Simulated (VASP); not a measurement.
Here is a VASP 6.6.1 calculation.

File POSCAR:

```
C
1.0
   -0.1882676870      1.6944091832      1.6944091832
    1.6944091832     -0.1882676870      1.6944091832
    1.6944091832      1.6944091832     -0.1882676870
C
2
Direct
    0.5000000000      0.5000000000      0.5000000000
    0.7500000000      0.7500000000      0.7500000000
```

The input INCAR.step1:

```
PREC     = Accurate       # precision mode
ENCUT    = 1430           # plane-wave cutoff, eV
ISMEAR   = 0              # smearing method
SIGMA    = 0.05           # smearing width, eV
LREAL    = F              # projectors in reciprocal space
LASPH    = T              # aspherical terms in the spheres
NELM     = 120            # most SCF steps
NBANDS   = 11             # bands
GGA      = PE             # functional
ALGO     = Normal         # electronic algorithm
EDIFF    = 1E-5           # SCF threshold, eV
LWAVE    = T              # write WAVECAR
LCHARG   = F              # write CHGCAR
GGA_COMPAT= F
```

The input INCAR.step2:

```
PREC     = Accurate       # precision mode
ENCUT    = 1430           # plane-wave cutoff, eV
EDIFF    = 1E-6           # SCF threshold, eV
ISMEAR   = 0              # smearing method
SIGMA    = 0.05           # smearing width, eV
LREAL    = F              # projectors in reciprocal space
LASPH    = T              # aspherical terms in the spheres
NELM     = 120            # most SCF steps
ALGO     = Normal         # electronic algorithm
ISIF     = 2              # what is computed and relaxed
LWAVE    = F              # write WAVECAR
LCHARG   = F              # write CHGCAR
METAGGA  = R2SCAN         # meta-GGA
LMIXTAU  = T            
NBANDS   = 11             # bands
ISTART   = 1            
GGA_COMPAT= F
```

KPOINTS

```
Automatic mesh
0
Gamma
  12 12 12
```

Potentials or basis: VASP PAW PBE potentials, release 64 (C_h).

The run is started by

```bash
$ cat potpaw_PBE.64/C_h/POTCAR > POTCAR
$ cp INCAR.step1 INCAR
$ mpirun -np 1 vasp_std > vasp.out
$ cp INCAR.step2 INCAR
$ mpirun -np 1 vasp_std > vasp.out
```

Question: Predict the pressure.

Answer: 13.7 GPa.

Question: Estimate the largest force.

Answer: 2.145 eV/Å.

Stress tensor (GPa, compression positive):
```
13.73 69.53 69.53
69.53 13.73 69.53
69.53 69.53 13.73
```

Caveat: the cell stands under pressure; the PAW data sets were made with another functional, which shifts forces and pressure a little.

Cost: the r2SCAN single point behind this (2 atoms in its input) needed 2.7 min on one MPI rank of Intel Xeon Platinum 8488C (Sapphire Rapids). The host was shared, so the time is rough.
